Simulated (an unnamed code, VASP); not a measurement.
LiH: VASP beside the unnamed code

Contents of POSCAR:

```
LiH
1.0
    2.7815484418      0.0000000000      0.0000000000
   -1.3907742209      2.4088916124      0.0000000000
    0.0000000000      0.0000000000      4.8729606993
Li H
2 2
Direct
    0.0000000000      0.0000000000      0.0000000000
    0.0000000000      0.0000000000      0.5000000000
    0.3333333333      0.6666666667      0.2500000000
    0.6666666667      0.3333333333      0.7500000000
```

File INCAR.step1:

```
ALGO = Normal
EDIFF = 1E-5
ENCUT = 520
GGA = PE
ISIF = 2
ISMEAR = 0
LASPH = T
LREAL = F
LWAVE = T
NBANDS = 12
NELM = 60
PREC = Accurate
SIGMA = 0.01
```

The input INCAR.step2:

```
ALGO = Normal
EDIFF = 1E-6
ENCUT = 520
GGA = PE
HFSCREEN = 0.2079
ISIF = 2
ISMEAR = 0
ISTART = 1
LASPH = T
LCHARG = T
LELF = T
LHFCALC = T
LREAL = F
LVHAR = T
LWAVE = F
NBANDS = 12
NELM = 60
PREC = Accurate
PRECFOCK = Normal
SIGMA = 0.01
```

KPOINTS

```
k-points
0
Gamma
  9 9 4
```

Input for the unnamed code:

```yaml
crystal:
  lattice:
    - [2.7815484418, 0.0, 0.0]
    - [-1.3907742209, 2.4088916124, 0.0]
    - [0.0, 0.0, 4.8729606993]
  atoms:
    - { symbol: Li, position: [0.0, 0.0, 0.0] }
    - { symbol: Li, position: [0.0, 0.0, 0.5] }
    - { symbol: H, position: [0.3333333333, 0.6666666667, 0.25] }
    - { symbol: H, position: [0.6666666667, 0.3333333333, 0.75] }
kpoints:
  mp_grid: { grid: [9, 9, 4] }
  band_path:
    path:
      - [0.0, 0.0, 0.0]
      - [0.5, 0.0, 0.0]
      - [0.3333333333, 0.3333333333, 0.0]
      - [0.0, 0.0, 0.5]
      - [0.5, 0.0, 0.5]
      - [0.3333333333, 0.3333333333, 0.5]
      - [0.0, 0.5, 0.0]
      - [0.0, -0.5, 0.416667]
      - [0.5, 0.0, 0.25]
    npoints: 1
hamiltonian:
  xc: hse06
scf:
  occupations: { method: fixed }
  n_extra_bands: 5
output:
  forces: true
  stress: true
  eigenvalues: true
```

Alike in both runs: task single point; functional HSE06; k mesh 9 × 9 × 4; no spin polarisation.

```csv
,VASP,unnamed code
version,VASP 6.6.1,unnamed code
potentials or method,"VASP PAW PBE potentials, release 64 (Li_sv, H)","plane waves, PAW"
plane-wave cutoff (eV),520,420
occupations,"gaussian, width 0.01 eV",fixed
valence electrons in the cell,8,8
```

```csv
,VASP,unnamed code,unnamed code less VASP
gap on the k mesh at the Fermi level (eV),5.52,5.52,-0.003
```

The unnamed code's warnings: stress exchange threshold loose, stress scf threshold loose.

Noted on VASP's run: the cutoff is under 1.25 times that of the potentials, so the pressure is a little rough.

Cost of the runs:

- unnamed code: 236 s of wall time on 2 threads of an Intel Xeon at 2.5 GHz (Skylake/Cascade Lake), started by `dft run input.yaml --threads 2 --pin off --max-ram 2211MiB --backend cpu --events-out ev --progress --plain --runs-dir out`.

Each time is that of a single run on a host shared with other jobs, which can slow it. A time includes anything else that the run computed. The unnamed code was a development build.
